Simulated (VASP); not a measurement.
# Li16Nb16HO48 (a cell with a defect) in VASP: notebook, part 2 of 2

VASP 6.6.1. The steps go on from the part before.

### 3 Single point, PBE

Contents of INCAR:

```
SYSTEM = Li16Nb16HO48
ALGO     = Normal         ! electronic algorithm
EDIFF    = 1E-6           ! SCF threshold, eV
ENCUT    = 650            ! plane-wave cutoff, eV
GGA      = PE             ! functional
GGA_COMPAT= .False.      
ISIF     = 2              ! what is computed and relaxed
ISMEAR   = -1             ! smearing method
LASPH    = .True.         ! aspherical terms in the spheres
LCHARG   = .False.        ! write CHGCAR
LREAL    = Auto         
LWAVE    = .False.        ! write WAVECAR
NBANDS   = 318            ! bands
NELECT   = 546.0        
NELM     = 120            ! most SCF steps
PREC     = Accurate       ! precision mode
SIGMA    = 0.01           ! smearing width, eV
```

Contents of KPOINTS:

```
k-points
0
Gamma
  1 1 1
  0 0 0
```

Contents of POSCAR:

```
Li16Nb16HO48
1.0
    5.1899002700      2.9963903200      9.3444465000
   -5.1899002700      2.9963903200      9.3444465000
    0.0000000000     -5.9927806400      9.3444465000
Li Nb O H
16 16 48 1
Direct
    0.3533918025      0.3716110350      0.3521971871
    0.0995187010      0.1142263054      0.1126436138
    0.3568330708      0.3629855975      0.8570162999
    0.1206393225      0.1037474757      0.6074015801
    0.3584928724      0.8604452924      0.3585196333
    0.1100459216      0.6077109759      0.1050982603
    0.3621521948      0.8616932004      0.8488043866
    0.1070887919      0.6101593451      0.6094258399
    0.8577509901      0.3535384111      0.3529633343
    0.6083281066      0.1082011552      0.1060771922
    0.8585918767      0.3584865057      0.8614478310
    0.6178200781      0.1033323498      0.6156179202
    0.8641599532      0.8513136563      0.3659437329
    0.6124109413      0.6008814327      0.1122214486
    0.8659487133      0.8575306325      0.8545274950
    0.6088299371      0.6134146109      0.6091796032
    0.4989837114      0.5009581231      0.4979162784
    0.2497320392      0.2482451127      0.2459872980
    0.5009164166      0.4979044126      1.0028064475
    0.2504243295      0.2504990901      0.7473981370
    0.5128500229      1.0093017592      0.4860165990
    0.2491015555      0.7516306725      0.2463332883
    0.4995122104      0.9977327668      0.9985190041
    0.2562863984      0.7503357764      0.7463208165
    0.9986392372      0.4991269412      0.4986663551
    0.7325160691      0.2361687664      0.2608555123
    0.9963694734      0.4965473448      1.0031000405
    0.7496148605      0.2503025684      0.7476175375
    0.9996039326      0.9980214359      0.4994099562
    0.7496851305      0.7493107496      0.2480105370
    0.9990262352      0.9998183507      0.9988355870
    0.7497217090      0.7487170654      0.7500400413
    0.1360109913      0.3212465353      0.4458172569
    0.3205497154      0.4440355180      0.1409652452
    0.4253407461      0.1320064004      0.3259808280
    0.1873179889      0.0740996284      0.3848808018
    0.3871059143      0.1976304044      0.0658330863
    0.0673688019      0.3952618079      0.1926496147
    0.1416652421      0.3203366908      0.9428596605
    0.3200500887      0.4470415463      0.6395510164
    0.4473219476      0.1378603170      0.8182379379
    0.1935153887      0.0742304376      0.8876643952
    0.3908501968      0.2002139709      0.5645507743
    0.0716391428      0.3900845684      0.6936905768
    0.1384698275      0.8187403175      0.4465877150
    0.3183600168      0.9473855915      0.1399450337
    0.4427520566      0.6432761410      0.3207187938
    0.1939776742      0.5726333126      0.3873670471
    0.3839880623      0.7036452645      0.0660476323
    0.0682701823      0.8915991054      0.1949507436
    0.1414391044      0.8235529825      0.9422437242
    0.3370201502      0.9436674529      0.6347757686
    0.4468317223      0.6399338915      0.8217098641
    0.1982930235      0.5748964067      0.8846858650
    0.3949438329      0.6971411620      0.5663050446
    0.0781233649      0.8958182683      0.6906360387
    0.6350471120      0.3228750248      0.4428222519
    0.8220853070      0.4411300098      0.1379107959
    0.9403538050      0.1365281469      0.3252467884
    0.7108462047      0.0414198537      0.4345640016
    0.8845545789      0.1917957949      0.0782034032
    0.5591634185      0.4144473428      0.1930727871
    0.6378246678      0.3206665502      0.9472672451
    0.8181779656      0.4472648651      0.6398813637
    0.9442729962      0.1434439275      0.8198543808
    0.6935441605      0.0721555341      0.8900034013
    0.8854651444      0.1973234048      0.5701648922
    0.5699824053      0.3908361883      0.6942083789
    0.6475916148      0.8268443850      0.4358632351
    0.8220767713      0.9446405908      0.1336664647
    0.9458900793      0.6404763108      0.3191897068
    0.6964061100      0.5702200628      0.3875974348
    0.8901116269      0.6963587708      0.0688280729
    0.5703309250      0.8905154976      0.1940216319
    0.6375541164      0.8171246190      0.9501314371
    0.8235630997      0.9398350834      0.6523349478
    0.9461335561      0.6393897042      0.8217970663
    0.6982097017      0.5681678965      0.8887507981
    0.8915240566      0.6930098374      0.5717696388
    0.5691780300      0.8845160741      0.7034168602
    0.6206592682      0.1693338326      0.2610135051
```

Potentials or basis: VASP PAW PBE potentials, release 64 (Li_sv, Nb_sv, O, H).

Command:

```sh
cat potpaw_PBE.64/Li_sv/POTCAR potpaw_PBE.64/Nb_sv/POTCAR potpaw_PBE.64/O/POTCAR potpaw_PBE.64/H/POTCAR > POTCAR
mpirun -np 1 vasp_gam > vasp.out
```

OUTCAR:

```text
SYSTEM = Li16Nb16HO48
   EDIFF = 1E-6
   ENCUT = 650
   GGA = PE
   ISIF = 2
   ISMEAR = -1
   LASPH = .True.
   LREAL = Auto
   NELECT = 546.0
   NELM = 120
   PREC = Accurate

 ion  position               nearest neighbor table
   1  0.353  0.372  0.352-  48 2.01  62 2.07  43 2.12  34 2.19
   2  0.100  0.114  0.113-  59 2.06  39 2.09  46 2.13  61 2.22  50 2.26
   3  0.357  0.363  0.857-  37 2.06  54 2.07  68 2.08  40 2.24  39 2.25
   4  0.121  0.104  0.607-  33 2.08  52 2.10  65 2.14  56 2.18
   5  0.358  0.860  0.359-  55 2.07  74 2.08  36 2.10  47 2.24  46 2.26  45 2.28
   6  0.110  0.608  0.105-  34 2.09  71 2.11  51 2.12  38 2.21  54 2.23  73 2.25
   7  0.362  0.862  0.849-  80 1.99  49 2.09  42 2.13  52 2.14  53 2.22  51 2.25
   8  0.107  0.610  0.609-  45 2.06  77 2.08  40 2.09  79 2.23  44 2.26  48 2.28
   9  0.858  0.354  0.353-  38 2.10  67 2.11  72 2.13  59 2.18  58 2.20  57 2.24
  10  0.608  0.108  0.106-  63 2.08  70 2.09  35 2.17  66 2.22  74 2.24  37 2.28
  11  0.859  0.358  0.861-  78 2.05  44 2.10  61 2.11  65 2.24  63 2.27
  12  0.618  0.103  0.616-  60 2.00  41 2.04  76 2.06  57 2.12
  13  0.864  0.851  0.366-  79 2.02  60 2.06  50 2.07  69 2.20  71 2.24
  14  0.612  0.601  0.112-  62 2.03  58 2.04  75 2.10  47 2.11  78 2.27
  15  0.866  0.858  0.855-  73 2.08  56 2.11  76 2.12  66 2.14  77 2.23
  16  0.609  0.613  0.609-  64 2.07  53 2.07  69 2.14  55 2.24
  17  0.499  0.501  0.498-  57 1.88  47 1.88  40 1.88  55 2.17  72 2.17  68 2.17
  18  0.250  0.248  0.246-  37 1.87  36 1.88  38 1.91  35 2.02  34 2.18  33 2.21
  19  0.501  0.498  0.003-  63 1.87  34 1.89  53 1.90  62 2.10  78 2.17  49 2.20
  20  0.250  0.250  0.747-  42 1.87  44 1.88  43 1.90  39 2.16  40 2.17  41 2.17
  21  0.513  0.009  0.486-  69 1.89  35 1.92  52 1.92  60 2.13  43 2.15  80 2.26
  22  0.249  0.752  0.246-  49 1.86  50 1.88  48 1.89  46 2.16  47 2.17  45 2.18
  23  0.500  0.998  0.999-  75 1.87  46 1.88  41 1.88  74 2.17  66 2.18  37 2.18
  24  0.256  0.750  0.746-  54 1.87  55 1.89  56 1.89  53 2.14  51 2.17  52 2.21
  25  0.999  0.499  0.499-  33 1.86  71 1.88  64 1.88  79 2.17  44 2.17  48 2.18
  26  0.733  0.236  0.261-  81 1.77  61 1.88  60 1.95  62 1.96  57 2.18  59 2.27  58 2.36
  27  0.996  0.497  0.003-  58 1.85  77 1.88  39 1.89  38 2.13  73 2.18  54 2.26
  28  0.750  0.250  0.748-  67 1.86  68 1.88  66 1.89  64 2.17  65 2.17  63 2.20
  29  1.000  0.998  0.499-  59 1.87  45 1.88  76 1.89  36 2.11  67 2.19  56 2.19
  30  0.750  0.749  0.248-  73 1.88  72 1.88  74 1.88  69 2.15  70 2.16  71 2.17
  31  0.999  1.000  0.999-  70 1.87  51 1.87  65 1.89  50 2.16  42 2.17  61 2.18
  32  0.750  0.749  0.750-  80 1.86  78 1.88  79 1.88  76 2.17  77 2.18  75 2.19
  33  0.136  0.321  0.446-  25 1.86   4 2.08  18 2.21
  34  0.321  0.444  0.141-  19 1.89   6 2.09  18 2.18   1 2.19
  35  0.425  0.132  0.326-  21 1.92  18 2.02  10 2.17
  36  0.187  0.074  0.385-  18 1.88   5 2.10  29 2.11
  37  0.387  0.198  0.066-  18 1.87   3 2.06  23 2.18  10 2.28
  38  0.067  0.395  0.193-  18 1.91   9 2.10  27 2.13   6 2.21
  39  0.142  0.320  0.943-  27 1.89   2 2.09  20 2.16   3 2.25
  40  0.320  0.447  0.640-  17 1.88   8 2.09  20 2.17   3 2.24
  41  0.447  0.138  0.818-  23 1.88  12 2.04  20 2.17
  42  0.194  0.074  0.888-  20 1.87   7 2.13  31 2.17
  43  0.391  0.200  0.565-  20 1.90   1 2.12  21 2.15
[... 22 lines left out ...]
  66  0.694  0.072  0.890-  28 1.89  15 2.14  23 2.18  10 2.22
  67  0.885  0.197  0.570-  28 1.86   9 2.11  29 2.19
  68  0.570  0.391  0.694-  28 1.88   3 2.08  17 2.17
  69  0.648  0.827  0.436-  21 1.89  16 2.14  30 2.15  13 2.20
  70  0.822  0.945  0.134-  31 1.87  10 2.09  30 2.16
  71  0.946  0.640  0.319-  25 1.88   6 2.11  30 2.17  13 2.24
  72  0.696  0.570  0.388-  30 1.88   9 2.13  17 2.17
  73  0.890  0.696  0.069-  30 1.88  15 2.08  27 2.18   6 2.25
  74  0.570  0.891  0.194-  30 1.88   5 2.08  23 2.17  10 2.24
  75  0.638  0.817  0.950-  23 1.87  14 2.10  32 2.19
  76  0.824  0.940  0.652-  29 1.89  12 2.06  15 2.12  32 2.17
  77  0.946  0.639  0.822-  27 1.88   8 2.08  32 2.18  15 2.23
  78  0.698  0.568  0.889-  32 1.88  11 2.05  19 2.17  14 2.27
[... 258 lines left out ...]
   total plane-waves  NPLWV = 884736
   dimension x,y,z NGX =    96 NGY =   96 NGZ =   96
   dimension x,y,z NGXF=   192 NGYF=  192 NGZF=  192
   ions per type =              16  16  48   1
   NGX,Y,Z   is equivalent  to a cutoff of  14.38, 14.38, 14.38 a.u.
   NGXF,Y,Z  is equivalent  to a cutoff of  28.75, 28.75, 28.75 a.u.
 SYSTEM =  Li16Nb16HO48
   PREC   = accura    normal or accurate (medium, high low for compatibility)
   ISTART =      0    job   : 0-new  1-cont  2-samecut
   ICHARG =      2    charge: 1-file 2-atom 10-const
   ISPIN  =      1    spin polarized calculation?
   LNONCOLLINEAR =      F non collinear calculations
   LSORBIT =      F    spin-orbit coupling
   LASPH  =      T    aspherical Exc in radial PAW
   ENCUT  =  650.0 eV  47.77 Ry    6.91 a.u.  23.08 23.08 23.08*2*pi/ulx,y,z
   NELM   =    120;   NELMIN=  2; NELMDL= -5     # of ELM steps
   EDIFF  = 0.1E-05   stopping-criterion for ELM
   LREAL  =      T    real-space projection
   EDIFFG = 0.1E-04   stopping-criterion for IOM
   NSW    =      0    number of steps for IOM
[... 5 lines left out ...]
   TEBEG  =    0.0;   TEEND  =   0.0 temperature during run
   PSTRESS=    0.0 pullay stress
   NELECT =     546.0000    total number of electrons
   NUPDOWN=      -1.0000    fix difference up-down
   EMIN   =  10.00;   EMAX   =-10.00  energy-range for DOS
   EFERMI =   0.00;   METHOD = LEGACY
   ISMEAR =    -1;   SIGMA  =   0.01  broadening in eV -4-tet -1-fermi 0-gaus
   EFERMI_NEDOS =   21; number of points for ismear=-14 and -15
   IALGO  =     38    algorithm
   IMIX   =      4    mixing-type and parameters
     AMIX     =   0.40;   BMIX     =  1.00
     AMIX_MAG =   1.60;   BMIX_MAG =  1.00
  volume/ion in A,a.u.               =      10.76        72.64
  Fermi-wavevector in a.u.,A,eV,Ry     =   1.400613  2.646776 26.690795  1.961718
  Thomas-Fermi vector in A             =   2.523557
   LORBIT       =      0    0 simple, 1 ext, 2 COOP (PROOUT), +10 PAW based schemes
   GGA     = PE    functional components
   LHFCALC =     F    Hartree Fock is set to
   AEXX    =    0.0000 exact exchange contribution
   IVDW    =     0    specifies the selected vdW correction
   LEPSILON=     F    determine dielectric tensor
   LRPA    =     F    only Hartree local field effects (RPA)
 non-spin polarized calculation
  energy-cutoff  :      650.00
  volume of cell :      871.89
 maximum number of plane-waves:     16415
 NGX is ok and might be reduce to    96
   NGX = 47   NGY = 47   NGZ = 47

 number of electron     546.0000004 magnetization

 Free energy of the ion-electron system (eV)
  ---------------------------------------------------
  ext. energy  EPLUGINS =         0.00000000
  ---------------------------------------------------
  free energy    TOTEN  =      -635.42254707 eV

  energy without entropy =     -635.42254707  energy(sigma->0) =     -635.42254707

 E-fermi :   4.8999     XC(G=0): -10.7073

 val. band max:        4.6625870251   @ k =   0.0000   0.0000   0.0000
 cond. band min:       6.8910025206   @ k =   0.0000   0.0000   0.0000
 fundamental gap:      2.2284154955
 Fermi energy:         4.8998624387

 k-point     1 :       0.0000    0.0000    0.0000
  band No.  band energies     occupation
      1     -50.9525      2.00000
      2     -50.9291      2.00000
      3     -50.9202      2.00000
      4     -50.9142      2.00000
      5     -50.9051      2.00000
      6     -50.9017      2.00000
[... 277 lines left out ...]
    284       7.3166      0.00000
    285       7.4248      0.00000
 [bands above 285 left out]

------------------------ aborting loop because EDIFF is reached ----------------------------------------

  FORCE on cell =-STRESS in cart. coord.  units (eV):
  Direction    XX          YY          ZZ          XY          YZ          ZX
  --------------------------------------------------------------------------------------
  -------------------------------------------------------------------------------------
  Total       11.5523900      4.4170528      8.4554072     -0.5418143     -1.6627365      0.4124358
  in kB       21.2285434      8.1167271     15.5375621     -0.9956319     -3.0554261      0.7578875
  external PRESSURE =      14.9609442 kB  Pullay stress =       0.0000000 kB

 VOLUME and BASIS-vectors are now :
 -----------------------------------------------------------------------------
  energy-cutoff  :      650.00
  volume of cell :      871.89
      direct lattice vectors                 reciprocal lattice vectors
     5.189900270  2.996390320  9.344446500     0.096340965  0.055622482  0.035671811
    -5.189900270  2.996390320  9.344446500    -0.096340965  0.055622482  0.035671811
     0.000000000 -5.992780640  9.344446500     0.000000000 -0.111244964  0.035671811

 POSITION                                       TOTAL-FORCE (eV/Angst)
 -----------------------------------------------------------------------------------
     -0.09456      0.06175     10.06584         0.007367     -0.012492     -0.011596
     -0.07633     -0.03458      3.04992        -0.000833      0.003305     -0.001890
     -0.03193     -2.97905     14.73465        -0.002946      0.004755     -0.006419
      0.08767     -2.96767      7.77260        -0.006805     -0.002878     -0.003590
     -2.60508      1.50389     14.74047         0.000423     -0.001886     -0.006080
     -2.58283      1.52085      7.68913         0.001710     -0.002118     -0.001329
[... 73 lines left out ...]
     -1.63657      0.14041     20.15701        -0.004229     -0.004736     -0.018312
      2.34233      0.80293      9.82107         0.182955      0.192802     -0.128648
 -----------------------------------------------------------------------------------
    total drift:                               -0.006802      0.005269      0.021773

  FREE ENERGIE OF THE ION-ELECTRON SYSTEM (eV)
  ---------------------------------------------------
  free  energy   TOTEN  =      -635.4225470734 eV

  energy  without entropy=     -635.4225470734  energy(sigma->0) =     -635.42254707
```

Run time: 50 min. Hardware: 1 thread of Intel Xeon 8259CL, shared host; peak memory 1.6 GiB.

Results:

```yaml
Free_energy: -635.4225 eV
Largest_force: 0.295 eV/Å
```

Forces in eV/Å, atoms in the order of the input:
```
Li   0.007 -0.012 -0.012
Li  -0.001  0.003 -0.002
Li  -0.003  0.005 -0.006
Li  -0.007 -0.003 -0.004
Li   0.000 -0.002 -0.006
Li   0.002 -0.002 -0.001
Li  -0.001 -0.019  0.001
Li  -0.003 -0.010  0.000
Li  -0.006  0.000 -0.009
Li  -0.004 -0.010  0.017
Li   0.002 -0.001  0.003
Li  -0.001  0.021  0.011
Li  -0.024 -0.005  0.018
Li  -0.001 -0.010  0.006
Li  -0.004  0.002 -0.003
Li   0.000 -0.008 -0.009
Nb   0.001  0.004  0.029
Nb   0.000 -0.018  0.024
Nb  -0.012 -0.008  0.029
Nb   0.018  0.022  0.020
Nb   0.003 -0.030 -0.010
Nb  -0.004 -0.018  0.033
Nb  -0.014 -0.004  0.033
Nb  -0.003  0.003  0.038
Nb  -0.015 -0.010  0.027
Nb  -0.004  0.012 -0.007
Nb   0.015  0.019  0.030
Nb  -0.014 -0.010  0.035
Nb  -0.005 -0.010  0.037
Nb   0.002  0.016  0.030
Nb  -0.003  0.013  0.031
Nb   0.006 -0.014  0.034
O   -0.018  0.003 -0.027
O    0.009  0.003 -0.007
O   -0.054 -0.035  0.017
O   -0.009  0.007 -0.016
O    0.004 -0.008 -0.006
O    0.000  0.001 -0.008
O   -0.005  0.011 -0.015
O    0.012  0.001 -0.008
O    0.000 -0.007 -0.009
O    0.007  0.021 -0.017
O   -0.011  0.034 -0.010
O    0.001  0.012 -0.009
O    0.000  0.002 -0.009
O    0.005  0.007 -0.006
O   -0.014 -0.006  0.000
O   -0.016  0.001 -0.009
O    0.014 -0.007 -0.010
O    0.007  0.002  0.000
O    0.004  0.005 -0.013
O    0.010 -0.016 -0.006
O    0.001 -0.017 -0.013
O    0.000 -0.015 -0.019
O    0.004 -0.013  0.000
O    0.010  0.002 -0.002
O   -0.010  0.012  0.006
O    0.003 -0.002 -0.013
O    0.004 -0.009 -0.012
O   -0.056 -0.046  0.048
O    0.036  0.020  0.004
O   -0.009 -0.035 -0.004
O   -0.005  0.004 -0.007
O    0.002 -0.002 -0.007
O   -0.002 -0.005 -0.011
O   -0.011  0.003 -0.002
O    0.011 -0.007 -0.012
O    0.012  0.007  0.001
O   -0.017  0.016  0.003
O    0.012 -0.005 -0.016
O   -0.014 -0.006 -0.012
O   -0.015  0.005 -0.002
O   -0.001 -0.004 -0.015
O    0.005  0.007  0.004
O   -0.004  0.005 -0.007
O    0.014 -0.006 -0.003
O   -0.001 -0.008 -0.013
O   -0.010 -0.018  0.006
O   -0.013 -0.019 -0.004
O   -0.004 -0.005 -0.018
H    0.183  0.193 -0.129
```

Levels at points of the mesh, in eV from the Fermi level:
| k point | band 269 | band 270 | band 271 | band 272 | band 273 | band 274 | band 275 | band 276 | band 277 | band 278 |
| --- | --- | --- | --- | --- | --- | --- | --- | --- | --- | --- |
| (0.00, 0.00, 0.00) | -1.68 | -1.64 | -1.53 | -1.51 | -0.24 | 1.99 | 2.07 | 2.18 | 2.18 | 2.20 |

Caveat: the k points lie up to 0.73 Å⁻¹ apart; the cell carries a net charge on a neutralising background, which shifts energy and pressure; the cell is charged against a uniform background, so pressure and absolute levels hang on convention.
